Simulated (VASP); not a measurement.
Runs of VASP 6.6.1 on WS2. The structure is that of space group R3m (No. 160), or close to it. The cells are those of the table. 

```tsv
cell	gap on the mesh (eV)	pressure (GPa)	largest force (eV/Å)
a = 6.420 Å, angles 28.0°, 3 atoms	1.01	4.7	0.65
a = 6.339 Å, angles 28.8°, 3 atoms	0.93	2.3	0.74
a = 6.605 Å, angles 27.7°, 3 atoms	(a)	-5.4	1.20
a = 6.250 Å, angles 29.3°, 3 atoms	0.76	5.3	1.24
a = 6.258 Å, angles 29.7°, 3 atoms	0.58	0.1	0.85
a = 6.355 Å, angles 29.7°, 3 atoms	(b)	-6.8	0.54
a = 6.597 Å, angles 27.3°, 3 atoms	1.13	-0.8	0.91
a = 6.266 Å, angles 30.1°, 3 atoms	0.42	-4.4	0.56
a = 6.435 Å, angles 28.8°, 3 atoms	0.98	-5.0	0.65
a = 6.516 Å, angles 28.0°, 3 atoms	1.04	-3.1	0.79
```

Alike in all rows: task single point; level PBEsol; potentials or basis VASP PAW PBE potentials, release 64 (W_sv, S); no spin polarisation; k mesh 12 × 12 × 12; cutoff (eV) 520; smearing gaussian 0.05 eV.

**Question.** Estimate the missing entries.

**Answer.** (a) 1.10; (b) 0.62.

Caveats: the PAW data sets were made with another functional, which shifts forces and pressure a little; spin-orbit coupling is left out, which moves the levels of the heavy elements; the cell stands under tension (at least some runs); the cell stands under pressure (at least some runs); the stress differs along the axes, from 3 to 10 GPa (at least some runs); the stress differs along the axes, from -3 to 6 GPa (at least some runs); the stress differs along the axes, from -9 to -1 GPa (at least some runs).

A k mesh can miss the band edges, and the runs leave out spin-orbit coupling on W.

Cost: 10 timed runs behind this (PBEsol single point; inputs of 3 atoms) took 3.5 to 9.1 min of wall time each (median 5.3 min), on one MPI rank of Intel Xeon 6975P-C (Granite Rapids) or Intel Xeon Platinum 8488C (Sapphire Rapids). Launch command: `mpirun -np 1 vasp_std > vasp.out`. The hosts were shared with other jobs.
